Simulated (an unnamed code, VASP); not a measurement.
# One calculation of Se, two programs

```xyz
3
Lattice="6.3640 0.0000 0.0000 -3.1820 5.5113 0.0000 0.0000 0.0000 5.1923" Properties=species:S:1:pos:R:3 pbc="T T T"
Se    1.0162    0.0000    1.7308
Se    5.8559    0.8800    3.4615
Se    2.6739    4.6313    0.0000
```

Alike in both runs: task single point; functional RPBE; k mesh 6 × 6 × 6; occupations fermi-dirac, width 0.05 eV; no spin polarisation.

```csv
,VASP,unnamed code
version,VASP 6.6.1,unnamed code
potentials or method,"VASP PAW PBE potentials, release 64 (Se)","plane waves (420 eV) with PAW, scalar-relativistic"
plane-wave cutoff (eV),520,420
valence electrons in the cell,18,48
```

|  | VASP | unnamed code | unnamed code less VASP |
| --- | --- | --- | --- |
| pressure (GPa) | -2.0 | -2.0 | -0.02 |
| traceless stress, the component that is largest in VASP (GPa) | -1.02 | -1.02 | -0.001 |

VASP's potentials were made for PBE, not for RPBE. VASP's potentials hold 18 valence electrons a cell and the unnamed code's 48, so a difference there can come from the potentials and not from the codes.
